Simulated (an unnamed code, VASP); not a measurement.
MoSe2 in VASP and in the unnamed code

```
Mo Se
1.0
     3.07200    0.00000    0.00000
    -1.53600    2.66043    0.00000
     0.00000    0.00000   32.00000
Mo Se
1 2
Direct
  0.00000 0.00000 0.50000
  0.33333 0.66667 0.55308
  0.66667 0.33333 0.44692
```

Alike in both runs: task single point; functional PBE; dispersion D3(BJ); k mesh 15 × 15 × 1; occupations gaussian, width 0.1 eV; no spin polarisation.

|  | VASP | unnamed code |
| --- | --- | --- |
| version | VASP 6.6.1 | unnamed code |
| potentials or method | VASP PAW PBE potentials, release 64 (Mo_sv, Se) | scalar-relativistic, plane waves, PAW |
| plane-wave cutoff (eV) | 400 | 420 |
| valence electrons in the cell | 26 | 46 |

The unnamed code gave:

* gap on the k mesh at the Fermi level (eV): none
* rms of the force components (eV/Å): 0.890

Problem. Estimate VASP's values.

Solution. gap on the k mesh at the Fermi level (eV): none; rms of the force components (eV/Å): 0.917.

Atom by atom the forces differ by 0.027 eV/Å (rms over components). A gap of «none» marks a metal or a gap that the smearing closes. VASP's potentials hold 26 valence electrons a cell and the unnamed code's 46, so a difference there can come from the potentials and not from the codes.

Cost of the runs:

|  | VASP | unnamed code |
| --- | --- | --- |
| wall time | not given | 5.8 s |
| run on | 1 core | 2 threads |
| processor | AMD EPYC 7R13 | Intel Xeon 6975P-C (Granite Rapids) |
| launch command | `mpirun -np 1 vasp_std > vasp.out` | `dft run input.yaml --threads 2 --pin off --max-ram 6144MiB --backend cpu --events-out ev --progress --plain --runs-dir out` |

Each time is that of a single run on a shared host, so it is rough. A run may also have computed things that aren't shown. The unnamed code was a development build. These times show the scale of the cost.
